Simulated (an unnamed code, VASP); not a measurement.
# One calculation of K3RbI4O12, two programs

File INCAR:

```
SYSTEM = K3RbI4O12
ALGO = Normal
EDIFF = 1E-7
EDIFFG = -0.03
ENCUT = 520
GGA = PE
IBRION = 2
ISIF = 2
ISMEAR = -1
KPAR = 2
LASPH = .True.
LCHARG = .False.
LREAL = Auto
LWAVE = .False.
NELM = 60
NSW = 60
PREC = Accurate
SIGMA = 0.01
```

The input KPOINTS:

```
k-points
0
Gamma
  3 3 3
  0 0 0
```

File POSCAR:

```
K3RbI4O12
1.0
   -6.3396000000     -3.6601697666      2.6414000000
    6.3396000000     -3.6601697666      2.6414000000
    0.0000000000      7.3203395332      2.6414000000
Rb K I O
1 3 4 12
Direct
    0.0093000000      0.0093000000      0.0093000000
    0.5093000000      0.5093000000      0.0093000000
    0.5093000000      0.0093000000      0.5093000000
    0.0093000000      0.5093000000      0.5093000000
    0.5000000000      0.5000000000      0.5000000000
    0.0000000000      0.0000000000      0.5000000000
    0.0000000000      0.5000000000      0.0000000000
    0.5000000000      0.0000000000      0.0000000000
    0.3257000000      0.5442000000      0.3257000000
    0.8257000000      0.0442000000      0.3257000000
    0.8257000000      0.5442000000      0.8257000000
    0.3257000000      0.0442000000      0.8257000000
    0.3257000000      0.3257000000      0.5442000000
    0.8257000000      0.8257000000      0.5442000000
    0.8257000000      0.3257000000      0.0442000000
    0.3257000000      0.8257000000      0.0442000000
    0.5442000000      0.3257000000      0.3257000000
    0.0442000000      0.8257000000      0.3257000000
    0.0442000000      0.3257000000      0.8257000000
    0.5442000000      0.8257000000      0.8257000000
```

Input for the unnamed code:

```yaml
crystal:
  lattice:
    - [-6.3396, -3.6601697666, 2.6414]
    - [6.3396, -3.6601697666, 2.6414]
    - [0.0, 7.3203395332, 2.6414]
  atoms:
    - { symbol: Rb, position: [0.0093, 0.0093, 0.0093] }
    - { symbol: K, position: [0.5093, 0.5093, 0.0093] }
    - { symbol: K, position: [0.5093, 0.0093, 0.5093] }
    - { symbol: K, position: [0.0093, 0.5093, 0.5093] }
    - { symbol: I, position: [0.5, 0.5, 0.5] }
    - { symbol: I, position: [0.0, 0.0, 0.5] }
    - { symbol: I, position: [0.0, 0.5, 0.0] }
    - { symbol: I, position: [0.5, 0.0, 0.0] }
    - { symbol: O, position: [0.3257, 0.5442, 0.3257] }
    - { symbol: O, position: [0.8257, 0.0442, 0.3257] }
    - { symbol: O, position: [0.8257, 0.5442, 0.8257] }
    - { symbol: O, position: [0.3257, 0.0442, 0.8257] }
    - { symbol: O, position: [0.3257, 0.3257, 0.5442] }
    - { symbol: O, position: [0.8257, 0.8257, 0.5442] }
    - { symbol: O, position: [0.8257, 0.3257, 0.0442] }
    - { symbol: O, position: [0.3257, 0.8257, 0.0442] }
    - { symbol: O, position: [0.5442, 0.3257, 0.3257] }
    - { symbol: O, position: [0.0442, 0.8257, 0.3257] }
    - { symbol: O, position: [0.0442, 0.3257, 0.8257] }
    - { symbol: O, position: [0.5442, 0.8257, 0.8257] }
kpoints:
  mp_grid: { grid: [3, 3, 3] }
scf:
  occupations: { method: fermi_dirac, width: 0.01 }
hamiltonian:
  xc: pbe
  pseudopotentials: { kind: paw }
output:
  forces: true
  stress: true
  populations: true
  efg:
    quadrupole_moments_barn: { Rb: 0.1335, K: 0.0603, I: -0.68822, O: -0.02558 }
    contact_densities: true
relax:
  f_tol: 0.03
  max_steps: 40
```

Alike in both runs: task relaxation of the atoms; functional PBE; k mesh 3 × 3 × 3; occupations fermi-dirac, width 0.01 eV; no spin polarisation.

|  | VASP | unnamed code |
| --- | --- | --- |
| version | VASP 6.6.1 | unnamed code |
| potentials or method | VASP PAW PBE potentials, release 64 (Rb_sv, K_sv, I, O) | plane-wave PAW, scalar-relativistic |
| plane-wave cutoff (eV) | 520 | 420 |
| valence electrons in the cell | 136 | 176 |

The unnamed code gave:

```
gap on the k mesh at the Fermi level, each at its own relaxed structure (eV) : 2.90
```

Task: What did VASP give for the same quantities?

Result: gap on the k mesh at the Fermi level, each at its own relaxed structure (eV): 2.89.

VASP's potentials hold 136 valence electrons a cell and the unnamed code's 176, so a difference there can come from the potentials and not from the codes. The unnamed code's warnings: stress scf threshold loose.

Neither program's run includes spin-orbit coupling.

Cost of the runs:

|  | unnamed code | VASP |
| --- | --- | --- |
| wall time | 106 s | not given |
| run on | 1 thread | 2 cores (one MPI rank each) |
| processor | Arm Neoverse V2 | Intel Xeon Platinum 8488C (Sapphire Rapids) |
| launch command | `dft run input.yaml --threads 1 --pin off --max-ram 2560MiB --backend cpu --events-out ev --progress --plain --runs-dir out` | `mpirun -np 2 vasp_std > vasp.out` |

Each run was timed once on a host shared with other jobs, which can slow it. The unnamed code's time covers its whole relaxation, of 5 steps. The unnamed code was a development build. These times show the scale of the cost.
